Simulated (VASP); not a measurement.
# K2Al2H7 (a cell with a defect) in VASP: further runs, part 2 of 2

VASP 6.6.1.

## (4) Single point, PBE

Contents of INCAR:

```
SYSTEM = K2Al2H7
ALGO = Normal
EDIFF = 1E-6
ENCUT = 400
GGA = PE
GGA_COMPAT = .False.
ISIF = 2
ISMEAR = 0
LASPH = .True.
LCHARG = .False.
LREAL = .False.
LWAVE = .False.
NBANDS = 26
NELM = 120
PREC = Accurate
SIGMA = 0.1
```

Contents of KPOINTS:

```
k-points
0
Gamma
  3 3 2
  0 0 0
```

Contents of POSCAR:

```
K2Al2H7
1.0
    0.0000000000      5.3965220000      0.0000000000
    5.3965220000      0.0000000000      0.0000000000
    2.6982610000      2.6982610000     -6.2775970000
K H Al
2 7 2
Direct
    0.3823219209      0.1164477153      0.7614179438
    0.6269304756      0.8656859185      0.2482424405
    0.8654006474      0.8382209194      0.8599021250
    0.2881472611      0.2027181644      0.4125256846
    0.7194132290      0.3380264766      0.8942106351
    0.8151803457      0.3716559795      0.4035051947
    0.1164763891      0.1760484616      0.1245408076
    0.2126835101      0.6209833373      0.6182192008
    0.2829379927      0.6588376926      0.1115684871
    0.8921510581      0.6390339579      0.7326897537
    0.1244124810      0.3503517063      0.2640301695
```

Potentials or basis: VASP PAW PBE potentials, release 64 (K_sv, H, Al).

Started as:

```
> cat potpaw_PBE.64/K_sv/POTCAR potpaw_PBE.64/H/POTCAR potpaw_PBE.64/Al/POTCAR > POTCAR
> mpirun -np 1 vasp_std > vasp.out
```

OUTCAR:

```text
SYSTEM = K2Al2H7
   EDIFF = 1E-6
   ENCUT = 400
   GGA = PE
   ISIF = 2
   ISMEAR = 0
   LASPH = .True.
   LREAL = .False.
   NELM = 120
   PREC = Accurate

 ion  position               nearest neighbor table
   1  0.382  0.116  0.761-
   2  0.627  0.866  0.248-
   3  0.865  0.838  0.860-  10 1.64
   4  0.288  0.203  0.413-  11 1.64
   5  0.719  0.338  0.894-  10 1.64
   6  0.815  0.372  0.404-  11 1.64
   7  0.116  0.176  0.125-  11 1.64
   8  0.213  0.621  0.618-  10 1.64
   9  0.283  0.659  0.112-  11 1.64
  10  0.892  0.639  0.733-   5 1.64   3 1.64   8 1.64
  11  0.124  0.350  0.264-   4 1.64   7 1.64   6 1.64   9 1.64

  LATTYP: Found a body centered tetragonal cell.
 ALAT       =     5.3965220000
 C/A-ratio  =     2.3265343864

  Lattice vectors:

 A1 = (  -2.6982610000,   2.6982610000,   6.2775970000)
 A2 = (   2.6982610000,  -2.6982610000,   6.2775970000)
 A3 = (   2.6982610000,   2.6982610000,  -6.2775970000)

Analysis of symmetry for initial positions (statically):
=====================================================================
 Subroutine PRICEL returns:
 Original cell was already a primitive cell.

 Routine SETGRP: Setting up the symmetry group for a
 body centered tetragonal supercell.

 Subroutine GETGRP returns: Found  1 space group operations
 (whereof  1 operations were pure point group operations)
 out of a pool of 16 trial point group operations.

The static configuration has the point symmetry C_1 .

Analysis of symmetry for dynamics (positions and initial velocities):
=====================================================================
 Subroutine PRICEL returns:
 Original cell was already a primitive cell.
[... 156 lines left out ...]
  Thomas-Fermi vector in A             =   2.029776
   LORBIT       =      0    0 simple, 1 ext, 2 COOP (PROOUT), +10 PAW based schemes
   GGA     = PE    functional components
   LHFCALC =     F    Hartree Fock is set to
   AEXX    =    0.0000 exact exchange contribution
   IVDW    =     0    specifies the selected vdW correction
   LEPSILON=     F    determine dielectric tensor
   LRPA    =     F    only Hartree local field effects (RPA)
 non-spin polarized calculation
 Gauss-broadening in eV      SIGMA  =   0.10
  energy-cutoff  :      400.00
  volume of cell :      182.82
 maximum number of plane-waves:      3364
   NGX = 17   NGY = 17   NGZ = 23

 number of electron      31.0000000 magnetization

 Free energy of the ion-electron system (eV)
  ---------------------------------------------------
  ext. energy  EPLUGINS =         0.00000000
  ---------------------------------------------------
  free energy    TOTEN  =       -34.05699961 eV

  energy without entropy =      -34.03018020  energy(sigma->0) =      -34.04358990

 E-fermi :   0.7873     XC(G=0):  -7.3031

 val. band max:        0.7770263960   @ k =   0.3333   0.3333   0.0000
 cond. band min:       1.0715298847   @ k =   0.0000   0.3333   0.5000
 fundamental gap:      0.2945034887
 Fermi energy:         0.7873063829

 k-point     1 :       0.0000    0.0000    0.0000
  band No.  band energies     occupation
      1     -30.1002      2.00000
      2     -30.0214      2.00000
      3     -13.6581      2.00000
      4     -13.6030      2.00000
      5     -13.5976      2.00000
      6     -13.5304      2.00000
[... 279 lines left out ...]
     25       6.3823      0.00000
     26       6.6767      0.00000

------------------------ aborting loop because EDIFF is reached ----------------------------------------

  FORCE on cell =-STRESS in cart. coord.  units (eV):
  Direction    XX          YY          ZZ          XY          YZ          ZX
  --------------------------------------------------------------------------------------
  -------------------------------------------------------------------------------------
  Total       -0.3430307     -0.9164438      0.4108140     -0.0746062     -0.0079073     -0.0722942
  in kB       -3.0062306     -8.0314707      3.6002655     -0.6538293     -0.0692972     -0.6335674
  external PRESSURE =      -2.4791453 kB  Pullay stress =       0.0000000 kB

 VOLUME and BASIS-vectors are now :
 -----------------------------------------------------------------------------
  energy-cutoff  :      400.00
  volume of cell :      182.82
      direct lattice vectors                 reciprocal lattice vectors
     0.000000000  5.396522000  0.000000000     0.000000000  0.185304535  0.079648311
     5.396522000  0.000000000  0.000000000     0.185304535  0.000000000  0.079648311
     2.698261000  2.698261000 -6.277597000     0.000000000  0.000000000 -0.159296623

 POSITION                                       TOTAL-FORCE (eV/Angst)
 -----------------------------------------------------------------------------------
      2.68292      4.11771     -4.77987         0.000035     -0.002174      0.000947
      5.34152      4.05307     -1.55837        -0.002084     -0.001438      0.001258
      6.84372      6.99039     -5.39812        -0.001311     -0.001179      0.002648
      2.20708      2.66810     -2.58967        -0.000947     -0.007746      0.000865
      4.23698      6.29514     -5.61349        -0.001903     -0.003423     -0.000691
      3.09441      5.48790     -2.53304        -0.002260      0.001286      0.005737
      1.28609      0.96461     -0.78182         0.004031      0.001170     -0.004577
      5.01927      2.81587     -3.88093         0.002296     -0.002840      0.000418
      3.85647      1.82792     -0.70038        -0.004306     -0.001455      0.000099
      5.42555      6.79150     -4.59953         0.001232      0.010925     -0.003806
      2.60310      1.38382     -1.65747         0.005217      0.006875     -0.002899
 -----------------------------------------------------------------------------------
    total drift:                                0.000169      0.000105     -0.000011

  FREE ENERGIE OF THE ION-ELECTRON SYSTEM (eV)
  ---------------------------------------------------
  free  energy   TOTEN  =       -34.0569996057 eV

  energy  without entropy=      -34.0301802032  energy(sigma->0) =      -34.04358990
```

Run time: 35 s. Hardware: 1 thread of Intel Xeon 8481C, shared host; peak memory 0.24 GiB.

Results:

```
Free energy            : -34.0570 eV
Pressure               : -0.2 GPa
Largest force          : 0.012 eV/Å
Band gap on the k mesh : zero (an odd number of electrons rules out a gap without spin polarisation)
```

Forces in eV/Å, atoms in the order of the input:
```
K    0.000 -0.002  0.001
K   -0.002 -0.001  0.001
H   -0.001 -0.001  0.003
H   -0.001 -0.008  0.001
H   -0.002 -0.003 -0.001
H   -0.002  0.001  0.006
H    0.004  0.001 -0.005
H    0.002 -0.003  0.000
H   -0.004 -0.001  0.000
Al   0.001  0.011 -0.004
Al   0.005  0.007 -0.003
```

Stress tensor (GPa, compression positive):
```
-0.30 -0.07 -0.06
-0.07 -0.80 -0.01
-0.06 -0.01  0.36
```

Levels at points of the mesh, in eV from the Fermi level:
```csv
k point,band 12,band 13,band 14,band 15,band 16,band 17,band 18,band 19,band 20,band 21
"(0.00, 0.00, 0.00)",-3.56,-3.45,-3.22,-3.10,0.29,1.93,2.30,3.17,3.54,3.78
"(0.00, 0.00, 0.50)",-3.72,-3.55,-3.19,-2.92,0.51,2.49,2.73,2.82,3.10,3.62
```

Caveat: the k points lie up to 0.50 Å⁻¹ apart, too coarse for converged energies and pressures of a metal; an odd number of electrons without spin polarisation forces a metal; a magnetic or distorted state may lie lower.

## (5) Overview

```tsv
cell	gap on the mesh (eV)	pressure (GPa)	largest force (eV/Å)
as given, atomic positions A	none	-0.4	0.17
as given, atomic positions B	none	-0.4	0.18
as given, atomic positions C	none	-0.2	0.01
```

Alike in all rows: task single point; level PBE; potentials or basis VASP PAW PBE potentials, release 64 (K_sv, H, Al); no spin polarisation; k mesh 3 × 3 × 2; cutoff (eV) 400; smearing gaussian 0.1 eV.

Caveats: all runs use coarse meshes; an odd number of electrons without spin polarisation forces a metal; a magnetic or distorted state may lie lower.

Absolute energies hang on the potentials; compare differences alone.

The gap in the log of VASP goes by the Fermi energy; the results here count the filled bands.